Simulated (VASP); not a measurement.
# Ti2C: single point with LDA

System: Ti2C, a slab with vacuum.

```
Ti C
1.0
     3.08140    0.00000    0.00000
    -1.54070    2.66857    0.00000
     0.00000    0.00000   17.09063
Ti C
4 2
Direct
  0.00000 0.00000 0.42578
  0.66667 0.33333 0.29256
  0.66667 0.33333 0.70744
  0.33333 0.66667 0.57422
  0.33333 0.66667 0.35917
  0.00000 0.00000 0.64083
```

* Program: VASP 6.6.1
* Task: single point
* Functional: LDA
* Potentials or basis: VASP PAW LDA potentials, release 64 (Ti_sv, C)
* Cutoff: 520 eV
* k mesh: 6 × 6 × 1
* Occupations: fermi-dirac, width 0.1 eV
* Spin: no spin polarisation
* Dipole correction: yes
* Further INCAR settings: ALGO = Normal; EDIFF = 1e-06; NBANDS = 37; NELMDL = -8

```
Largest force          : 0.990 eV/Å
Band gap on the k mesh : zero (bands 28 and 29 overlap by 0.36 eV)
```

Forces on the atoms (eV/Å):
```
Ti   0.000  0.000 -0.158
Ti   0.000  0.000  0.990
Ti   0.000  0.000 -0.990
Ti   0.000  0.000  0.158
C    0.000  0.000 -0.518
C    0.000  0.000  0.518
```

Levels at points of the mesh, in eV from the Fermi level:
```
           k point  band 24  band 25  band 26  band 27  band 28  band 29  band 30  band 31  band 32  band 33
(0.00, 0.00, 0.00)    -2.48    -1.50    -0.60    -0.46     0.31     0.53     0.53     0.71     0.71     0.72
(0.50, 0.00, 0.00)    -2.51    -1.56    -1.36    -0.83     0.31     0.35     0.54     2.00     2.05     2.11
```

Wall time 71 s on 1 thread of AMD EPYC 7R13, on a shared host, peak memory 0.22 GiB.

Caveat: the k points lie up to 0.39 Å⁻¹ apart.
